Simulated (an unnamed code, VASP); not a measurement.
Two plane-wave programs on NiSO

```
CELL_PARAMETERS angstrom
3.48271 0.00000 0.00000
-1.74135 3.01611 0.00000
0.00000 0.00000 29.09659
ATOMIC_POSITIONS crystal
Ni 0.33333 0.66667 0.30891
O 0.66667 0.33333 0.33821
S 0.66667 0.33333 0.28082
```

Change from the starting cell: hydrostatic strain +2.0%.

Alike in both runs: task single point; functional r2SCAN; k mesh 12 × 12 × 1; no spin polarisation.

|  | VASP | unnamed code |
| --- | --- | --- |
| version | VASP 6.6.1 | unnamed code |
| potentials or method | VASP PAW PBE potentials, release 64 (Ni, O, S) | plane waves, PAW |
| plane-wave cutoff (eV) | 520 | 500 |
| occupations | gaussian, width 0.01 eV | fixed |
| valence electrons in the cell | 22 | 30 |

|  | VASP | unnamed code | unnamed code less VASP |
| --- | --- | --- | --- |
| gap on the k mesh at the Fermi level (eV) | 0.13 | 0.15 | +0.016 |
| rms of the force components (eV/Å) | 0.007 | 0.000 | -0.0063 |

VASP's potentials were made for PBE, not for r2SCAN. Atom by atom the forces differ by 0.007 eV/Å (rms over components). VASP's potentials hold 22 valence electrons a cell and the unnamed code's 30, so a difference there can come from the potentials and not from the codes. The unnamed code's warnings: metallic iterate.

How long it took:

- unnamed code: 24 s of wall time on 4 threads of an Intel Xeon at 2.5 GHz (Skylake/Cascade Lake), started by `dft run input.yaml --threads 4 --pin off --max-ram 5529MiB --backend cpu --events-out ev --progress --plain --runs-dir out`.

Each run was timed once on a shared host, so it is rough. A run may also have computed things that aren't shown. The unnamed code was a development build.
